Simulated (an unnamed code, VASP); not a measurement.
**Two plane-wave programs on Sc**

```
CELL_PARAMETERS angstrom
0.00000 2.16937 2.16937
2.16937 0.00000 2.16937
2.16937 2.16937 0.00000
ATOMIC_POSITIONS crystal
Sc 0.00000 0.00000 0.00000
```

Alike in both runs: task relaxation of cell and atoms; functional PBE; k mesh 13 × 13 × 13; occupations fermi-dirac, width 0.03 eV; no spin polarisation.

|  | VASP | unnamed code |
| --- | --- | --- |
| version | VASP 6.6.1 | unnamed code |
| potentials or method | VASP PAW PBE potentials, release 64 (Sc_sv) | PAW with the unnamed code's default frozen-core files, scalar-relativistic |
| plane-wave cutoff (eV) | 600 | 420 |
| valence electrons in the cell | 11 | 11 |

```csv
,VASP,unnamed code,unnamed code less VASP
relaxed volume (Å³/atom),24.66,24.64,-0.011
relaxed cell length with the largest relative difference (Å),3.267,3.266,-0.0005
```

Noted on VASP's run: the volume moved by over 15 %.
